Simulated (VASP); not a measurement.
Runs of VASP 6.6.1 on CsCl. The structure is that of space group I4/mmm (No. 139), or close to it. The cells are those of the table. 

| cell | gap on the mesh (eV) | pressure (GPa) |
| --- | --- | --- |
| a = 4.866, b = 4.866, c = 4.964 Å, angles 59.3, 59.3, 61.3°, 2 atoms | 4.76 | -0.1 |
| a = 4.769, b = 4.769, c = 4.964 Å, angles 58.6, 58.6, 62.7°, 2 atoms | 4.65 | 0.9 |
| a = 4.874, b = 4.874, c = 4.567 Å, angles 62.1, 62.1, 55.9°, 2 atoms | (a) | 2.3 |
| a = 4.980, b = 4.980, c = 4.567 Å, angles 62.7, 62.7, 54.6°, 2 atoms | 4.56 | (b) |
| a = 4.667, b = 4.667, c = 4.765 Å, angles 59.3, 59.3, 61.4°, 2 atoms | 4.87 | 2.4 |
| a = 4.769, b = 4.769, c = 4.567 Å, angles 61.4, 61.4, 57.2°, 2 atoms | 4.87 | 2.8 |

Alike in all rows: task single point; level PBEsol; potentials or basis VASP PAW PBE potentials, release 64 (Cs_sv, Cl); no spin polarisation; k mesh 6 × 6 × 6; cutoff (eV) 500; smearing gaussian 0.05 eV.

Task: Estimate the missing entries.

Result: (a) 4.70; (b) 1.9.

Caveats: the PAW data sets were made with another functional, which shifts forces and pressure a little; spin-orbit coupling is left out, which moves the levels of the heavy elements.

A k mesh can miss the band edges, and the runs leave out spin-orbit coupling on Cs.

Cost: 6 timed runs behind this (PBEsol single point; inputs of 2 atoms) took 56 to 62 s of wall time each (median 58 s), on one MPI rank of Intel Xeon 8259CL. Launch command: `mpirun -np 1 vasp_std > vasp.out`. The hosts were shared with other jobs.
